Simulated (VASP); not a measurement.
Si3Te:

```
Si Te
1.0
     0.00000    3.29555    3.29555
     3.29555    0.00000    3.29555
     3.29555    3.29555    0.00000
Si Te
3 1
Direct
  0.50000 0.50000 0.50000
  0.25000 0.25000 0.25000
  0.75000 0.75000 0.75000
  0.00000 0.00000 0.00000
```

| Item | Value |
| --- | --- |
| Program | VASP 6.6.1 |
| Task | relaxation of cell and atoms |
| Functional | PBE |
| Potentials or basis | VASP PAW PBE potentials, release 64 (Si, Te) |
| Cutoff | 500 eV |
| k mesh | 12 × 12 × 12 |
| Occupations | gaussian, width 0.1 eV |
| Spin | no spin polarisation |

At the start: pressure 3.1 GPa; volume 17.90 Å³/atom.

Q: Where does the relaxation end?

A: Over 3 steps the energy falls by 6.9 meV/atom and the volume is 18.64 Å³/atom (+4.2 %); space group Fm-3m (No. 225, to 0.1 Å) before and after.

The path:
```tsv
step	energy change (eV)	largest force (eV/Å)	pressure (GPa)	volume (Å³)
1	0.0000	0.0000	3.08	71.58
2	-0.0265	0.0000	-0.55	75.20
3	-0.0276	0.0000	0.01	74.58
```

Final structure:
```
Si Te
1.0
     0.00000    3.34085    3.34085
     3.34085    0.00000    3.34085
     3.34085    3.34085    0.00000
Si Te
3 1
Direct
  0.50000 0.50000 0.50000
  0.25000 0.25000 0.25000
  0.75000 0.75000 0.75000
  0.00000 0.00000 0.00000
```

Caveat: the highest band is partly filled, so the run has too few bands.

The PBE cell relaxation behind this (4 atoms in its input) took 2.3 min of wall time on one MPI rank of Intel Xeon (Emerald Rapids). Command: `mpirun -np 1 vasp_std > vasp.out`. The host was shared with other jobs, which can slow a run.
